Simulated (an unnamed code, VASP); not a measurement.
Rb in VASP and in the unnamed code

```
Rb
1.0
     7.89569    0.00000    0.00000
    -3.94784    6.83787    0.00000
     0.00000    0.00000    4.84006
Rb
3
Direct
  0.00000 0.00000 0.00000
  0.33333 0.66667 0.50000
  0.66667 0.33333 0.50000
```

Alike in both runs: task relaxation of cell and atoms; functional BLYP; k mesh 5 × 5 × 7; occupations fermi-dirac, width 0.1 eV; no spin polarisation.

|  | VASP | unnamed code |
| --- | --- | --- |
| version | VASP 6.6.1 | unnamed code |
| potentials or method | VASP PAW PBE potentials, release 64 (Rb_sv) | plane waves (420 eV) with PAW, scalar-relativistic |
| plane-wave cutoff (eV) | 600 | 420 |
| valence electrons in the cell | 27 | 27 |

|  | VASP | unnamed code | unnamed code less VASP |
| --- | --- | --- | --- |
| relaxed volume (Å³/atom) | 96.62 | 96.34 | -0.279 |
| relaxed length of the cell vector where the two differ most in proportion (Å) | 4.955 | 4.939 | -0.0155 |

VASP's potentials were made for PBE, not for BLYP.
